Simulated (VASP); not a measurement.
Be: electric field gradients with PBEsol

Crystal: Be.

```xyz
1
Lattice="2.2015 0.0000 0.0000 0.0000 2.2015 0.0000 0.0000 0.0000 2.2015" Properties=species:S:1:pos:R:3 pbc="T T T"
Be    0.0000    0.0000    0.0000
```

This cell differs from its parent crystal: functional pbesol, volume scaled by 1.04.

```
Program                : VASP 6.6.1
Task                   : electric field gradients
Functional             : PBEsol
Potentials or basis    : VASP PAW PBE potentials, release 64 (Be)
Cutoff                 : 520 eV
k mesh                 : 15 × 15 × 15
Occupations            : fermi-dirac, width 0.05 eV
Spin                   : no spin polarisation
Dipole correction      : no
Further INCAR settings : ALGO = Normal; EDIFF = 1e-08; NBANDS = 7
```

The pressure is -3.3 GPa and the band gap on the k mesh is zero (band 1 reaches 9.25 eV, above the bottom of band 2 at 2.96 eV).

Levels at points of the mesh, in eV from the Fermi level:
| k point | band 1 | band 2 | band 3 | band 4 | band 5 |
| --- | --- | --- | --- | --- | --- |
| (0.00, 0.00, 0.00) | -9.49 | 13.15 | 13.15 | 13.15 | 18.76 |

Run time: 5.1 s on 1 thread of Intel(R) Xeon(R) Platinum 8259CL CPU @ 2.50GHz (Skylake/Cascade Lake) (shared host), peak memory 0.11 GiB.

Caveat: without QUAD_EFG the Cq values of the log hold for a quadrupole moment of 1 mb, not for the nuclei; the PAW data sets were made with another functional, which shifts forces and pressure a little.
